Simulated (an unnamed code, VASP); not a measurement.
Hf2Sc3N: VASP beside the unnamed code

Contents of INCAR:

```
SYSTEM = Hf2Sc3N
PREC = Accurate ; ENCUT = 520
EDIFF = 1E-6 ; ISMEAR = 0
SIGMA = 0.1 ; LREAL = .FALSE.
LASPH = .TRUE. ; NELM = 100
ALGO = Normal ; ISIF = 2
LWAVE = .FALSE. ; LCHARG = .FALSE.
GGA = PE ; NBANDS = 38
```

File KPOINTS:

```
regular mesh
0
G
  6 6 4
  0 0 0
```

The input POSCAR:

```
Hf2Sc3N
1.0
    4.1336231700      0.0000000000      0.0000000000
   -2.0668115800      3.5798226700      0.0000000000
    0.0000000000      0.0000000000      6.7990451100
Hf Sc N
2 3 1
Direct
    0.0000000000      0.0000000000      0.7924277600
    0.0000000000      0.0000000000      0.2075722400
    0.3333333300      0.6666666700      0.5000000000
    0.6666666700      0.3333333300      0.5000000000
    0.0000000000      0.0000000000      0.5000000000
    0.0000000000      0.0000000000      0.0000000000
```

Input for the unnamed code:

```yaml
crystal:
  lattice:
    - [4.13362317, 0.0, 0.0]
    - [-2.06681158, 3.57982267, 0.0]
    - [0.0, 0.0, 6.79904511]
  atoms:
    - { symbol: Hf, position: [0.0, 0.0, 0.79242776] }
    - { symbol: Hf, position: [0.0, 0.0, 0.20757224] }
    - { symbol: Sc, position: [0.33333333, 0.66666667, 0.5] }
    - { symbol: Sc, position: [0.66666667, 0.33333333, 0.5] }
    - { symbol: Sc, position: [0.0, 0.0, 0.5] }
    - { symbol: "N", position: [0.0, 0.0, 0.0] }
basis:
  ecutwfc: 420
kpoints:
  mp_grid: { grid: [6, 6, 4] }
hamiltonian:
  xc: pbe
scf:
  occupations: { method: gaussian, width: 0.1 }
  lower_state_search: "off"
output:
  forces: true
  stress: true
  eigenvalues: true
```

Alike in both runs: task single point; functional PBE; k mesh 6 × 6 × 4; occupations gaussian, width 0.1 eV; no spin polarisation.

|  | VASP | unnamed code |
| --- | --- | --- |
| version | VASP 6.6.1 | unnamed code |
| potentials or method | VASP PAW PBE potentials, release 64 (Hf_pv, Sc_sv, N) | scalar-relativistic, plane waves, PAW |
| plane-wave cutoff (eV) | 520 | 420 |
| valence electrons in the cell | 58 | 90 |

|  | VASP | unnamed code | unnamed code less VASP |
| --- | --- | --- | --- |
| gap on the k mesh at the Fermi level (eV) | none | none | - |
| rms of the force components (eV/Å) | 11.623 | 10.766 | -0.8570 |

Atom by atom the forces differ by 0.857 eV/Å (rms over components). A gap of «none» marks a metal or a gap that the smearing closes. The functional is the same, so the differences come from potentials, cutoffs and numerics. VASP's potentials hold 58 valence electrons a cell and the unnamed code's 90, so a difference there can come from the potentials and not from the codes.

Spin-orbit coupling is off throughout.

Cost of the runs:

|  | VASP | unnamed code |
| --- | --- | --- |
| wall time | not given | 19 s |
| run on | 1 core | 1 thread |
| processor | Intel Xeon Platinum 8488C (Sapphire Rapids) | Arm Neoverse N1 |
| launch command | `mpirun -np 1 vasp_std > vasp.out` | `dft run input.yaml --threads 1 --pin off --max-ram 2560MiB --backend cpu --events-out ev --progress --plain --runs-dir out` |

Each run was timed once on a shared host, so it is rough. A time includes anything else that the run computed. The unnamed code was a development build. These times show the scale of the cost.
